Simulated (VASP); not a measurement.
A run of VASP 6.6.1 is set up as follows.

INCAR

```
SYSTEM = BaZrO3
ALGO = Normal
EDIFF = 1E-6
ENCUT = 600
GGA_COMPAT = .FALSE.
ISIF = 2
ISMEAR = 0
LASPH = .TRUE.
LCHARG = .FALSE.
LREAL = .FALSE.
LWAVE = .FALSE.
NBANDS = 28
NELM = 120
PREC = Accurate
SIGMA = 0.1
```

KPOINTS

```
k-points
0
G
  4 4 4
  0 0 0
```

The input POSCAR:

```
BaZrO3
1.0
    4.2123871500      0.0000000000      0.0000000000
    0.0000000000      4.2123871500      0.0000000000
    0.0000000000      0.0000000000      4.2123871500
Ba Zr O
1 1 3
Direct
    0.0000000000      0.0000000000      0.0000000000
    0.5000000000      0.5000000000      0.5000000000
    0.5000000000      0.0000000000      0.5000000000
    0.5000000000      0.5000000000      0.0000000000
    0.0000000000      0.5000000000      0.5000000000
```

Potentials or basis: VASP PAW LDA potentials, release 64 (Ba_sv, Zr_sv, O).

Launch:

```console
$ cat potpaw_LDA.64/Ba_sv/POTCAR potpaw_LDA.64/Zr_sv/POTCAR potpaw_LDA.64/O/POTCAR > POTCAR
$ mpirun -np 1 vasp_std > vasp.out
```

**Question.** Predict the pressure.

**Answer.** -6.3 GPa.

**Question.** Estimate the band gap on the k mesh.

**Answer.** 3.03 eV (least direct gap 3.27 eV).

Caveat: the cell stands under tension; spin-orbit coupling is left out, which moves the levels of the heavy elements. A k mesh can miss the band edges.

The LDA single point behind this (5 atoms in its input) took 23 s of wall time on one MPI rank of Intel Xeon 8481C. The host was shared with other jobs, which can slow a run.
